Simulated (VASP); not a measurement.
## TlBr: single point with PBEsol

Crystal: TlBr.

```
Tl Br
1.0
     3.89875    0.00000    0.00000
     0.00000    3.89875    0.00000
     0.00000    0.00000    3.89875
Tl Br
1 1
Direct
  0.00000 0.00000 0.00000
  0.50000 0.50000 0.50000
```

This cell differs from its parent crystal: volume scaled by 0.94.

- Program: VASP 6.6.1
- Task: single point
- Functional: PBEsol
- Potentials or basis: VASP PAW PBE potentials, release 64 (Tl_d, Br)
- Cutoff: 500 eV
- k mesh: 7 × 7 × 7
- Occupations: fermi-dirac, width 0.05 eV
- Spin: no spin polarisation

```json
{"Pressure": "0.3 GPa", "Band gap on the k mesh": "2.11 eV, direct"}
```

Levels at points of the mesh, in eV from the valence-band top:
| k point | band 7 | band 8 | band 9 | band 10 | band 11 | band 12 | band 13 | band 14 |
| --- | --- | --- | --- | --- | --- | --- | --- | --- |
| (0.00, 0.00, 0.00) | -4.66 | -1.39 | -1.39 | -1.39 | 6.90 | 6.90 | 7.59 | 7.59 |

It took 17 s on 1 thread of Intel Xeon 8259CL, on a shared host, peak memory 0.16 GiB.

Caveat: the PAW data sets were made with another functional, which shifts forces and pressure a little; spin-orbit coupling is left out, which moves the levels of the heavy elements. A k mesh can miss the band edges.
